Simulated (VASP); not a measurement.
# AgC2 (Fd-3m) in VASP: a series of runs

Runs on AgC2. Level: PBE. Tasks: single point.

All numbers are computed with VASP 6.6.1; they aren't measurements. Logs are shortened: lines on timing, memory, paths and dates and some standing lists are left out, and cuts for length are marked.

## 1. The cell of the first run

Symmetry: Fd-3m, No. 227, cubic system. The conventional cell has a = 6.411 Å, b = 6.411 Å, c = 6.411 Å, α = 90.00°, β = 90.00°, γ = 90.00°. Ag (site symmetry -43m) has 12 C at 2.66 Å and 4 Ag at 2.78 Å within 3.5 Å. C (site symmetry -3m) has 6 C at 2.27 Å and 6 Ag at 2.66 Å within 3.0 Å.

The cell was built from a structure type or drawn by symmetry, and may not be a known phase.

## 2. Single point, PBE

Contents of INCAR:

```
SYSTEM = AgC2
ALGO = Normal
EDIFF = 1E-6
ENCUT = 600
GGA = PE
GGA_COMPAT = .FALSE.
ISIF = 2
ISMEAR = 0
LASPH = .TRUE.
LCHARG = .FALSE.
LREAL = .FALSE.
LWAVE = .FALSE.
NBANDS = 28
NELM = 120
PREC = Accurate
SIGMA = 0.2
```

Contents of KPOINTS:

```
k-points
0
G
  4 4 4
  0 0 0
```

Contents of POSCAR:

```
AgC2
1.0
    0.0000000000      3.2056112733      3.2056112733
    3.2056112733      0.0000000000      3.2056112733
    3.2056112733      3.2056112733      0.0000000000
Ag C
2 4
Direct
    0.0000000000      0.0000000000      0.0000000000
    0.2500000000      0.2500000000      0.2500000000
    0.1250000000      0.6250000000      0.6250000000
    0.6250000000      0.6250000000      0.6250000000
    0.6250000000      0.6250000000      0.1250000000
    0.6250000000      0.1250000000      0.6250000000
```

Potentials or basis: VASP PAW PBE potentials, release 64 (Ag, C).

Launch:

```bash
> cat potpaw_PBE.64/Ag/POTCAR potpaw_PBE.64/C/POTCAR > POTCAR
> mpirun -np 1 vasp_std > vasp.out
```

OUTCAR:

```text
SYSTEM = AgC2
   EDIFF = 1E-6
   ENCUT = 600
   GGA = PE
   ISIF = 2
   ISMEAR = 0
   LASPH = .TRUE.
   LREAL = .FALSE.
   NELM = 120
   PREC = Accurate

 ion  position               nearest neighbor table
   1  0.000  0.000  0.000-   4 2.66   5 2.66   6 2.66   3 2.66   4 2.66   5 2.66   3 2.66   4 2.66
                             6 2.66   3 2.66   5 2.66   6 2.66   2 2.78   2 2.78   2 2.78   2 2.78
   2  0.250  0.250  0.250-   3 2.66   5 2.66   6 2.66   3 2.66   4 2.66   6 2.66   3 2.66   4 2.66
                             5 2.66   4 2.66   5 2.66   6 2.66   1 2.78   1 2.78   1 2.78   1 2.78
   3  0.125  0.625  0.625-   2 2.66   2 2.66   1 2.66   2 2.66   1 2.66   1 2.66
   4  0.625  0.625  0.625-   2 2.66   2 2.66   2 2.66   1 2.66   1 2.66   1 2.66
   5  0.625  0.625  0.125-   2 2.66   2 2.66   1 2.66   2 2.66   1 2.66   1 2.66
   6  0.625  0.125  0.625-   2 2.66   2 2.66   1 2.66   2 2.66   1 2.66   1 2.66

  LATTYP: Found a face centered cubic cell.
 ALAT       =     6.4112225466

  Lattice vectors:

 A1 = (   0.0000000000,   3.2056112733,   3.2056112733)
 A2 = (   3.2056112733,   0.0000000000,   3.2056112733)
 A3 = (   3.2056112733,   3.2056112733,   0.0000000000)

Analysis of symmetry for initial positions (statically):
=====================================================================
 Subroutine PRICEL returns:
 Original cell was already a primitive cell.

 Routine SETGRP: Setting up the symmetry group for a
 face centered cubic supercell.

 Subroutine GETGRP returns: Found 48 space group operations
 (whereof 24 operations were pure point group operations)
 out of a pool of 48 trial point group operations.

The static configuration has the point symmetry T_d .
 The point group associated with its full space group is O_h .

Analysis of symmetry for dynamics (positions and initial velocities):
=====================================================================
 Subroutine PRICEL returns:
 Original cell was already a primitive cell.

 Routine SETGRP: Setting up the symmetry group for a
 face centered cubic supercell.

 Subroutine GETGRP returns: Found 48 space group operations
 (whereof 24 operations were pure point group operations)
 out of a pool of 48 trial point group operations.

The dynamic configuration has the point symmetry T_d .
 The point group associated with its full space group is O_h .

 Subroutine INISYM returns: Found 48 space group operations
 (whereof 24 operations are pure point group operations),
 and found     1 'primitive' translations

----------------------------------------------------------------------------------------

                                     Primitive cell

  volume of cell :      65.8814

  direct lattice vectors                    reciprocal lattice vectors
     0.000000000  3.205611273  3.205611273    -0.155976492  0.155976492  0.155976492
     3.205611273  0.000000000  3.205611273     0.155976492 -0.155976492  0.155976492
     3.205611273  3.205611273  0.000000000     0.155976492  0.155976492 -0.155976492

  length of vectors
     4.533418938  4.533418938  4.533418938     0.270159208  0.270159208  0.270159208

  position of ions in fractional coordinates (direct lattice)
     0.000000000  0.000000000  0.000000000
     0.250000000  0.250000000  0.250000000
     0.125000000  0.625000000  0.625000000
     0.625000000  0.625000000  0.625000000
     0.625000000  0.625000000  0.125000000
     0.625000000  0.125000000  0.625000000

  ion indices of the primitive-cell ions
   primitive index   ion index
                 1           1
                 2           2
                 3           3
                 4           4
                 5           5
                 6           6

----------------------------------------------------------------------------------------

 KPOINTS: k-points

Automatic generation of k-mesh.
 Grid dimensions read from file:
 generate k-points for:    4    4    4

 Generating k-lattice:

  Cartesian coordinates                     Fractional coordinates (reciprocal lattice)
    -0.038994123  0.038994123  0.038994123     0.250000000  0.000000000  0.000000000
     0.038994123 -0.038994123  0.038994123     0.000000000  0.250000000  0.000000000
     0.038994123  0.038994123 -0.038994123     0.000000000  0.000000000  0.250000000

  Length of vectors
     0.067539802  0.067539802  0.067539802

  Shift w.r.t. Gamma in fractional coordinates (k-lattice)
     0.000000000  0.000000000  0.000000000

 Subroutine IBZKPT returns following result:
 ===========================================

 Found      8 irreducible k-points:

 Following reciprocal coordinates:
            Coordinates               Weight
  0.000000  0.000000  0.000000      1.000000
  0.250000  0.000000  0.000000      8.000000
  0.500000  0.000000  0.000000      4.000000
  0.250000  0.250000  0.000000      6.000000
  0.500000  0.250000  0.000000     24.000000
 -0.250000  0.250000  0.000000     12.000000
  0.500000  0.500000  0.000000      3.000000
 -0.250000  0.500000  0.250000      6.000000
   k-points           NKPTS =      8   k-points in BZ     NKDIM =      8   number of bands    NBANDS=     28
   number of dos      NEDOS =    301   number of ions     NIONS =      6
   total plane-waves  NPLWV =  46656
   dimension x,y,z NGX =    36 NGY =   36 NGZ =   36
   dimension x,y,z NGXF=    72 NGYF=   72 NGZF=   72
   ions per type =               2   4
   NGX,Y,Z   is equivalent  to a cutoff of  13.20, 13.20, 13.20 a.u.
   NGXF,Y,Z  is equivalent  to a cutoff of  26.40, 26.40, 26.40 a.u.
 SYSTEM =  AgC2
   PREC   = accura    normal or accurate (medium, high low for compatibility)
   ISTART =      0    job   : 0-new  1-cont  2-samecut
   ICHARG =      2    charge: 1-file 2-atom 10-const
   ISPIN  =      1    spin polarized calculation?
   LNONCOLLINEAR =      F non collinear calculations
   LSORBIT =      F    spin-orbit coupling
   LASPH  =      T    aspherical Exc in radial PAW
   ENCUT  =  600.0 eV  44.10 Ry    6.64 a.u.   9.05  9.05  9.05*2*pi/ulx,y,z
   NELM   =    120;   NELMIN=  2; NELMDL= -5     # of ELM steps
   EDIFF  = 0.1E-05   stopping-criterion for ELM
   LREAL  =      F    real-space projection
   EDIFFG = 0.1E-04   stopping-criterion for IOM
   NSW    =      0    number of steps for IOM
   IBRION =     -1    ionic relax: 0-MD 1-quasi-New 2-CG
   NFREE  =      0    steps in history (QN), initial steepest desc. (CG)
   ISIF   =      2    stress and relaxation
   ISYM   =      2    0-nonsym 1-usesym 2-fastsym
   POTIM  = 0.5000    time-step for ionic-motion
   TEBEG  =    0.0;   TEEND  =   0.0 temperature during run
   PSTRESS=    0.0 pullay stress
   NELECT =      38.0000    total number of electrons
   NUPDOWN=      -1.0000    fix difference up-down
   EMIN   =  10.00;   EMAX   =-10.00  energy-range for DOS
   EFERMI =   0.00;   METHOD = LEGACY
   ISMEAR =     0;   SIGMA  =   0.20  broadening in eV -4-tet -1-fermi 0-gaus
   EFERMI_NEDOS =   21; number of points for ismear=-14 and -15
   IALGO  =     38    algorithm
   IMIX   =      4    mixing-type and parameters
     AMIX     =   0.40;   BMIX     =  1.00
     AMIX_MAG =   1.60;   BMIX_MAG =  1.00
  volume/ion in A,a.u.               =      10.98        74.10
  Fermi-wavevector in a.u.,A,eV,Ry     =   1.362747  2.575218 25.267092  1.857079
  Thomas-Fermi vector in A             =   2.489210
   LORBIT       =      0    0 simple, 1 ext, 2 COOP (PROOUT), +10 PAW based schemes
   GGA     = PE    functional components
   LHFCALC =     F    Hartree Fock is set to
   AEXX    =    0.0000 exact exchange contribution
   IVDW    =     0    specifies the selected vdW correction
   LEPSILON=     F    determine dielectric tensor
   LRPA    =     F    only Hartree local field effects (RPA)
 non-spin polarized calculation
 Gauss-broadening in eV      SIGMA  =   0.20
  energy-cutoff  :      600.00
  volume of cell :       65.88
 maximum number of plane-waves:      2209
   NGX = 19   NGY = 19   NGZ = 19

 number of electron      37.9999997 magnetization

 Free energy of the ion-electron system (eV)
  ---------------------------------------------------
  ext. energy  EPLUGINS =         0.00000000
  ---------------------------------------------------
  free energy    TOTEN  =       -23.61325900 eV

  energy without entropy =      -23.52900220  energy(sigma->0) =      -23.57113060

 E-fermi :   7.8154     XC(G=0): -12.2593

 val. band max:        7.7249214167   @ k =   0.5000   0.2500   0.0000
 cond. band min:       7.8171787329   @ k =  -0.2500   0.2500   0.0000
 fundamental gap:      0.0922573162
 Fermi energy:         7.8154498100

 k-point     1 :       0.0000    0.0000    0.0000
  band No.  band energies     occupation
      1      -7.2891      2.00000
      2      -0.4095      2.00000
      3      -0.4095      2.00000
      4      -0.4095      2.00000
      5       0.8148      2.00000
      6       1.1172      2.00000
[... 20 lines left out ...]
     27      12.9875      0.00000
     28      13.1345      0.00000

 k-point     2 :       0.2500    0.0000    0.0000
  band No.  band energies     occupation
      1      -6.8027      2.00000
      2      -2.5044      2.00000
      3      -0.8876      2.00000
      4      -0.8876      2.00000
      5       1.0564      2.00000
      6       1.6530      2.00000
[... 20 lines left out ...]
     27      12.8443      0.00000
     28      12.8443      0.00000

 k-point     3 :       0.5000    0.0000    0.0000
  band No.  band energies     occupation
      1      -5.9501      2.00000
      2      -4.1121      2.00000
      3      -1.1883      2.00000
      4      -1.1883      2.00000
      5       1.2705      2.00000
      6       1.7995      2.00000
[... 120 lines left out ...]
      3      -1.1879      2.00000
      4      -1.1879      2.00000
      5       0.9869      2.00000
      6       0.9869      2.00000
[... 20 lines left out ...]
     27      13.2460      0.00000
     28      13.2460      0.00000

 k-point     8 :      -0.2500    0.5000    0.2500
  band No.  band energies     occupation
      1      -4.9376      2.00000
      2      -4.9376      2.00000
      3      -1.6657      2.00000
      4      -1.6657      2.00000
      5       1.7114      2.00000
      6       1.7114      2.00000
[... 20 lines left out ...]
     27      13.5148      0.00000
     28      13.5148      0.00000

------------------------ aborting loop because EDIFF is reached ----------------------------------------

  FORCE on cell =-STRESS in cart. coord.  units (eV):
  Direction    XX          YY          ZZ          XY          YZ          ZX
  --------------------------------------------------------------------------------------
  -------------------------------------------------------------------------------------
  Total       -0.2190558     -0.2190558     -0.2190558      0.0000000      0.0000000      0.0000000
  in kB       -5.3272458     -5.3272458     -5.3272458      0.0000000      0.0000000      0.0000000
  external PRESSURE =      -5.3272458 kB  Pullay stress =       0.0000000 kB

 VOLUME and BASIS-vectors are now :
 -----------------------------------------------------------------------------
  energy-cutoff  :      600.00
  volume of cell :       65.88
      direct lattice vectors                 reciprocal lattice vectors
     0.000000000  3.205611273  3.205611273    -0.155976492  0.155976492  0.155976492
     3.205611273  0.000000000  3.205611273     0.155976492 -0.155976492  0.155976492
     3.205611273  3.205611273  0.000000000     0.155976492  0.155976492 -0.155976492

 POSITION                                       TOTAL-FORCE (eV/Angst)
 -----------------------------------------------------------------------------------
      0.00000      0.00000      0.00000        -0.000000     -0.000000      0.000000
      1.60281      1.60281      1.60281         0.000000      0.000000     -0.000000
      4.00701      2.40421      2.40421         0.000000     -0.000000     -0.000000
      4.00701      4.00701      4.00701         0.000000      0.000000     -0.000000
      2.40421      2.40421      4.00701         0.000000     -0.000000     -0.000000
      2.40421      4.00701      2.40421         0.000000      0.000000     -0.000000
 -----------------------------------------------------------------------------------
    total drift:                                0.000000     -0.000000      0.000000

  FREE ENERGIE OF THE ION-ELECTRON SYSTEM (eV)
  ---------------------------------------------------
  free  energy   TOTEN  =       -23.6132589978 eV

  energy  without entropy=      -23.5290021973  energy(sigma->0) =      -23.57113060
```

It took 13 s on 1 thread of Intel Xeon Platinum 8559C (Emerald Rapids), shared host; peak memory 0.21 GiB.

What came out:

```
Free energy            : -23.6133 eV
Pressure               : -0.5 GPa
Band gap on the k mesh : zero (bands 19 and 20 overlap by 0.99 eV)
```

Levels at points of the mesh, in eV from the Fermi level:
| k point | band 15 | band 16 | band 17 | band 18 | band 19 | band 20 | band 21 | band 22 | band 23 | band 24 |
| --- | --- | --- | --- | --- | --- | --- | --- | --- | --- | --- |
| (0.00, 0.00, 0.00) | -3.90 | -1.96 | -1.96 | -1.96 | -0.38 | -0.13 | -0.13 | 3.53 | 3.53 | 3.53 |
| (0.50, 0.00, 0.00) | -3.89 | -2.90 | -2.90 | -0.59 | 0.26 | 0.26 | 0.44 | 0.48 | 0.48 | 2.98 |
| (0.50, 0.50, 0.00) | -3.32 | -3.32 | -0.54 | -0.54 | 0.31 | 0.31 | 0.41 | 0.41 | 0.89 | 0.89 |

Caveat: the k points lie up to 0.42 Å⁻¹ apart, too coarse for converged energies and pressures of a metal.

## 3. Single point, PBE

Contents of INCAR:

```
ALGO = Normal
EDIFF = 1E-6
ENCUT = 600
GGA = PE
GGA_COMPAT = F
ISIF = 2
ISMEAR = 0
LASPH = T
LCHARG = F
LREAL = F
LWAVE = F
NBANDS = 28
NELM = 120
PREC = Accurate
SIGMA = 0.2
```

Contents of KPOINTS:

```
k-points
0
Gamma
  4 4 4
```

Contents of POSCAR:

```
AgC2
1.0
    0.0000000000      3.2070321107      3.2070321107
    3.2070321107      0.0000000000      3.2070321107
    3.2070321107      3.2070321107      0.0000000000
Ag C
2 4
Direct
    0.5000000000      0.5000000000      0.5000000000
    0.7500000000      0.7500000000      0.7500000000
    0.1250000000      0.1250000000      0.1250000000
    0.6250000000      0.1250000000      0.1250000000
    0.1250000000      0.1250000000      0.6250000000
    0.1250000000      0.6250000000      0.1250000000
```

Potentials or basis: VASP PAW PBE potentials, release 64 (Ag, C).

Launch:

```bash
> cat potpaw_PBE.64/Ag/POTCAR potpaw_PBE.64/C/POTCAR > POTCAR
> mpirun -np 1 vasp_std > vasp.out
```

Wall time 12 s (1 thread of Intel Xeon Platinum 8559C (Emerald Rapids), shared host); peak memory 0.21 GiB.

The run converged. Its results:

| Item | Value |
| --- | --- |
| Free energy | -23.6130 eV |
| Pressure | -0.7 GPa |
| Band gap on the k mesh | zero (bands 19 and 20 overlap by 0.99 eV) |

Levels at points of the mesh, in eV from the Fermi level:
```tsv
k point	band 15	band 16	band 17	band 18	band 19	band 20	band 21	band 22	band 23	band 24
(0.00, 0.00, 0.00)	-3.89	-1.96	-1.96	-1.96	-0.38	-0.13	-0.13	3.52	3.52	3.52
(0.50, 0.00, 0.00)	-3.89	-2.90	-2.90	-0.59	0.26	0.26	0.44	0.48	0.48	2.98
(0.50, 0.50, 0.00)	-3.31	-3.31	-0.54	-0.54	0.31	0.31	0.40	0.40	0.89	0.89
```

Caveat: the k points lie up to 0.42 Å⁻¹ apart, too coarse for converged energies and pressures of a metal.
